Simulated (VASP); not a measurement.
# Br (Fd-3m) in VASP: notebook

Br is run at these levels: PBE; tasks: density of states, electric field gradients.

All numbers are computed with VASP 6.6.1; they aren't measurements. Logs are shortened: lines on timing, memory, paths and dates and some standing lists are left out, and cuts for length are marked.

## (1) The cell of the first run

It takes space group Fd-3m (No. 227, cubic). Conventional cell: a = 7.003 Å, b = 7.003 Å, c = 7.003 Å, α = 90.00°, β = 90.00°, γ = 90.00°. Br (site symmetry -43m) has 4 Br at 3.03 Å within 4.0 Å.

## (2) Density of states, PBE

File POSCAR:

```
Br
1.0
    0.0000000000      3.5015491673      3.5015491673
    3.5015491673      0.0000000000      3.5015491673
    3.5015491673      3.5015491673      0.0000000000
Br
2
Direct
    0.0000000000      0.0000000000      0.0000000000
    0.2500000000      0.2500000000      0.2500000000
```

File INCAR.step1:

```
PREC = Accurate
ENCUT = 520
EDIFF = 1E-6
ISMEAR = -1
SIGMA = 0.05
LREAL = False
LASPH = True
NELM = 100
ALGO = Normal
ISIF = 2
LWAVE = False
LCHARG = True
GGA = PE
NBANDS = 14
```

File KPOINTS.step1:

```
Automatic mesh
0
Gamma
  14 14 14
```

File INCAR.step2:

```
PREC = Accurate
ENCUT = 520
EDIFF = 1E-6
ISMEAR = -5
SIGMA = 0.05
LREAL = False
LASPH = True
NELM = 100
ALGO = Normal
ISIF = 2
LWAVE = False
LCHARG = False
GGA = PE
LORBIT = 11
NEDOS = 1001
ICHARG = 11
```

File KPOINTS.step2:

```
Automatic mesh
0
Gamma
  21 21 21
```

Potentials or basis: VASP PAW PBE potentials, release 64 (Br).

The run is started by

```console
$ cat potpaw_PBE.64/Br/POTCAR > POTCAR
$ cp INCAR.step1 INCAR
$ cp KPOINTS.step1 KPOINTS
$ mpirun -np 1 vasp_std > vasp.out
$ cp INCAR.step2 INCAR
$ cp KPOINTS.step2 KPOINTS
$ mpirun -np 1 vasp_std > vasp.out
```

OUTCAR:

```text
PREC = Accurate
   ENCUT = 520
   EDIFF = 1E-6
   ISMEAR = -5
   LREAL = False
   LASPH = True
   NELM = 100
   ISIF = 2
   GGA = PE
   LORBIT = 11
   ICHARG = 11

 ion  position               nearest neighbor table
   1  0.000  0.000  0.000-
   2  0.250  0.250  0.250-

  LATTYP: Found a face centered cubic cell.
 ALAT       =     7.0030983346

  Lattice vectors:

 A1 = (   0.0000000000,   3.5015491673,   3.5015491673)
 A2 = (   3.5015491673,   0.0000000000,   3.5015491673)
 A3 = (   3.5015491673,   3.5015491673,   0.0000000000)

Analysis of symmetry for initial positions (statically):
=====================================================================
 Subroutine PRICEL returns:
 Original cell was already a primitive cell.

 Routine SETGRP: Setting up the symmetry group for a
 face centered cubic supercell.

 Subroutine GETGRP returns: Found 48 space group operations
 (whereof 24 operations were pure point group operations)
 out of a pool of 48 trial point group operations.

The static configuration has the point symmetry T_d .
 The point group associated with its full space group is O_h .

Analysis of symmetry for dynamics (positions and initial velocities):
=====================================================================
 Subroutine PRICEL returns:
 Original cell was already a primitive cell.

 Routine SETGRP: Setting up the symmetry group for a
 face centered cubic supercell.

 Subroutine GETGRP returns: Found 48 space group operations
 (whereof 24 operations were pure point group operations)
 out of a pool of 48 trial point group operations.

The dynamic configuration has the point symmetry T_d .
 The point group associated with its full space group is O_h .

 Subroutine INISYM returns: Found 48 space group operations
 (whereof 24 operations are pure point group operations),
 and found     1 'primitive' translations

----------------------------------------------------------------------------------------

                                     Primitive cell

  volume of cell :      85.8639

  direct lattice vectors                    reciprocal lattice vectors
     0.000000000  3.501549167  3.501549167    -0.142793940  0.142793940  0.142793940
     3.501549167  0.000000000  3.501549167     0.142793940 -0.142793940  0.142793940
     3.501549167  3.501549167  0.000000000     0.142793940  0.142793940 -0.142793940

  length of vectors
     4.951938322  4.951938322  4.951938322     0.247326358  0.247326358  0.247326358

  position of ions in fractional coordinates (direct lattice)
     0.000000000  0.000000000  0.000000000
     0.250000000  0.250000000  0.250000000

  ion indices of the primitive-cell ions
   primitive index   ion index
                 1           1
                 2           2

----------------------------------------------------------------------------------------

 KPOINTS: Automatic mesh

Automatic generation of k-mesh.
 Grid dimensions read from file:
 generate k-points for:   21   21   21

 Generating k-lattice:

  Cartesian coordinates                     Fractional coordinates (reciprocal lattice)
    -0.006799711  0.006799711  0.006799711     0.047619048  0.000000000  0.000000000
     0.006799711 -0.006799711  0.006799711     0.000000000  0.047619048  0.000000000
     0.006799711  0.006799711 -0.006799711     0.000000000  0.000000000  0.047619048

  Length of vectors
     0.011777446  0.011777446  0.011777446

  Shift w.r.t. Gamma in fractional coordinates (k-lattice)
     0.000000000  0.000000000  0.000000000

 TETIRR: Found   1276 inequivalent tetrahedra from    55566

 Subroutine IBZKPT returns following result:
 ===========================================

 Found    286 irreducible k-points:

 Following reciprocal coordinates:
            Coordinates               Weight
  0.000000  0.000000  0.000000      1.000000
  0.047619  0.000000  0.000000      8.000000
  0.095238  0.000000  0.000000      8.000000
  0.142857  0.000000  0.000000      8.000000
  0.190476  0.000000  0.000000      8.000000
  0.238095  0.000000  0.000000      8.000000
[... 16 lines left out ...]
 -0.428571  0.047619  0.000000     24.000000
 -0.380952  0.047619  0.000000     24.000000
 [... further k-points ...]
   k-points           NKPTS =    286   k-points in BZ     NKDIM =    286   number of bands    NBANDS=     11
   number of dos      NEDOS =   1001   number of ions     NIONS =      2
   total plane-waves  NPLWV =  64000
   dimension x,y,z NGX =    40 NGY =   40 NGZ =   40
   dimension x,y,z NGXF=    80 NGYF=   80 NGZF=   80
   ions per type =               2
   NGX,Y,Z   is equivalent  to a cutoff of  13.43, 13.43, 13.43 a.u.
   NGXF,Y,Z  is equivalent  to a cutoff of  26.86, 26.86, 26.86 a.u.
 SYSTEM =  unknown system
   PREC   = accura    normal or accurate (medium, high low for compatibility)
   ISTART =      0    job   : 0-new  1-cont  2-samecut
   ICHARG =     11    charge: 1-file 2-atom 10-const
   ISPIN  =      1    spin polarized calculation?
   LNONCOLLINEAR =      F non collinear calculations
   LSORBIT =      F    spin-orbit coupling
   LASPH  =      T    aspherical Exc in radial PAW
   ENCUT  =  520.0 eV  38.22 Ry    6.18 a.u.   9.21  9.21  9.21*2*pi/ulx,y,z
   NELM   =    100;   NELMIN=  2; NELMDL=  0     # of ELM steps
   EDIFF  = 0.1E-05   stopping-criterion for ELM
   LREAL  =      F    real-space projection
   EDIFFG = 0.1E-04   stopping-criterion for IOM
   NSW    =      0    number of steps for IOM
   IBRION =     -1    ionic relax: 0-MD 1-quasi-New 2-CG
   NFREE  =      0    steps in history (QN), initial steepest desc. (CG)
   ISIF   =      2    stress and relaxation
   ISYM   =      2    0-nonsym 1-usesym 2-fastsym
   POTIM  = 0.5000    time-step for ionic-motion
   TEBEG  =    0.0;   TEEND  =   0.0 temperature during run
   PSTRESS=    0.0 pullay stress
   NELECT =      14.0000    total number of electrons
   NUPDOWN=      -1.0000    fix difference up-down
   EMIN   =  10.00;   EMAX   =-10.00  energy-range for DOS
   EFERMI =   0.00;   METHOD = LEGACY
   ISMEAR =    -5;   SIGMA  =   0.05  broadening in eV -4-tet -1-fermi 0-gaus
   EFERMI_NEDOS =   21; number of points for ismear=-14 and -15
   IALGO  =     38    algorithm
   IMIX   =      4    mixing-type and parameters
     AMIX     =   0.40;   BMIX     =  1.00
     AMIX_MAG =   1.60;   BMIX_MAG =  1.00
  volume/ion in A,a.u.               =      42.93       289.72
  Fermi-wavevector in a.u.,A,eV,Ry     =   0.894363  1.690101 10.883105  0.799886
  Thomas-Fermi vector in A             =   2.016559
   LORBIT       =     11    0 simple, 1 ext, 2 COOP (PROOUT), +10 PAW based schemes
   GGA     = PE    functional components
   LHFCALC =     F    Hartree Fock is set to
   AEXX    =    0.0000 exact exchange contribution
   IVDW    =     0    specifies the selected vdW correction
   LEPSILON=     F    determine dielectric tensor
   LRPA    =     F    only Hartree local field effects (RPA)
 non-spin polarized calculation
 Fermi weights with tetrahedron method with Bloechl corrections
  energy-cutoff  :      520.00
  volume of cell :       85.86
 maximum number of plane-waves:      2331
 NGX is ok and might be reduce to    40

 number of electron      13.9999997 magnetization

 Free energy of the ion-electron system (eV)
  ---------------------------------------------------
  ext. energy  EPLUGINS =         0.00000000
  ---------------------------------------------------
  free energy    TOTEN  =        -2.00489883 eV

  energy without entropy =       -2.00489883  energy(sigma->0) =       -2.00489883

 E-fermi :  -1.3112     XC(G=0):  -6.7820

 val. band max:       -1.3107349627   @ k =  -0.4762   0.2857   0.0952
 cond. band min:      -1.3077775174   @ k =  -0.4286   0.2857   0.0952
 fundamental gap:      0.0029574452
 Fermi energy:        -1.3112207116

 k-point     1 :       0.0000    0.0000    0.0000
  band No.  band energies     occupation
      1     -16.3335      2.00000
      2     -14.3696      2.00000
      3      -3.9856      2.00000
      4      -3.9856      2.00000
      5      -3.9856      2.00000
      6      -2.1709      2.00000
      7      -2.1709      2.00000
      8      -2.1709      2.00000
      9       3.9163      0.00000
     10       7.8045      0.00000
     11       7.8045      0.00000

 k-point     2 :       0.0476    0.0000    0.0000
  band No.  band energies     occupation
      1     -16.3265      2.00000
      2     -14.3797      2.00000
      3      -3.9964      2.00000
      4      -3.9964      2.00000
      5      -3.9945      2.00000
      6      -2.1623      2.00000
      7      -2.1562      2.00000
      8      -2.1562      2.00000
      9       3.9629      0.00000
     10       7.7494      0.00000
     11       7.7494      0.00000

 k-point     3 :       0.0952    0.0000    0.0000
  band No.  band energies     occupation
      1     -16.3056      2.00000
      2     -14.4091      2.00000
      3      -4.0272      2.00000
      4      -4.0272      2.00000
      5      -4.0211      2.00000
      6      -2.1349      2.00000
      7      -2.1145      2.00000
      8      -2.1145      2.00000
      9       4.0982      0.00000
     10       7.6258      0.00000
     11       7.6258      0.00000
[... 267 lines left out ...]
 k-point    23 :      -0.4286    0.0476    0.0000
  band No.  band energies     occupation
      1     -15.9097      2.00000
      2     -14.9199      2.00000
      3      -4.5369      2.00000
      4      -4.3555      2.00000
      5      -4.2458      2.00000
      6      -1.7202      2.00000
      7      -1.6441      2.00000
      8      -1.4474      2.00000
      9       6.0672      0.00000
     10       6.7721      0.00000
     11       7.4657      0.00000

 k-point    24 :      -0.3810    0.0476    0.0000
  band No.  band energies     occupation
      1     -15.9542      2.00000
      2     -14.8665      2.00000
      3      -4.5065      2.00000
      4      -4.3260      2.00000
      5      -4.2291      2.00000
      6      -1.7540      2.00000
      7      -1.6872      2.00000
      8      -1.4979      2.00000
      9       5.8267      0.00000
     10       7.0795      0.00000
     11       7.3421      0.00000

 [... further k-points ...]

------------------------ aborting loop because EDIFF is reached ----------------------------------------

  FORCE on cell =-STRESS in cart. coord.  units (eV):
  Direction    XX          YY          ZZ          XY          YZ          ZX
  --------------------------------------------------------------------------------------
  -------------------------------------------------------------------------------------
  Total       -0.0550711     -0.0550711     -0.0550711      0.0000000      0.0000000      0.0000000
  in kB       -1.0275996     -1.0275996     -1.0275996      0.0000000      0.0000000      0.0000000
  external PRESSURE =      -1.0275996 kB  Pullay stress =       0.0000000 kB

 VOLUME and BASIS-vectors are now :
 -----------------------------------------------------------------------------
  energy-cutoff  :      520.00
  volume of cell :       85.86
      direct lattice vectors                 reciprocal lattice vectors
     0.000000000  3.501549167  3.501549167    -0.142793940  0.142793940  0.142793940
     3.501549167  0.000000000  3.501549167     0.142793940 -0.142793940  0.142793940
     3.501549167  3.501549167  0.000000000     0.142793940  0.142793940 -0.142793940

 POSITION                                       TOTAL-FORCE (eV/Angst)
 -----------------------------------------------------------------------------------
      0.00000      0.00000      0.00000        -0.000000     -0.000000     -0.000000
      1.75077      1.75077      1.75077         0.000000      0.000000      0.000000
 -----------------------------------------------------------------------------------
    total drift:                               -0.000000     -0.000000      0.000000

  FREE ENERGIE OF THE ION-ELECTRON SYSTEM (eV)
  ---------------------------------------------------
  free  energy   TOTEN  =        -2.0048988256 eV

  energy  without entropy=       -2.0048988256  energy(sigma->0) =       -2.00489883

 total charge

# of ion       s       p       d       tot
------------------------------------------
    1        1.647   3.015   0.015   4.677
    2        1.647   3.015   0.015   4.677
--------------------------------------------------
tot          3.295   6.030   0.029   9.354
```

Run time: 100 s. Hardware: 1 thread of Intel Xeon Platinum 8559C (Emerald Rapids), shared host; peak memory 0.39 GiB.

Results:

- Valence electrons inside the program's atomic spheres: Br 4.68

Levels at points of the mesh, in eV from the Fermi level:
```
           k point  band 4  band 5  band 6  band 7  band 8  band 9  band 10  band 11
(0.00, 0.00, 0.00)   -2.67   -2.67   -0.86   -0.86   -0.86    5.23     9.12     9.12
```

Caveat: tetrahedron occupations give inexact forces and stress in metals.

(Part 1 of 3 ends here.)
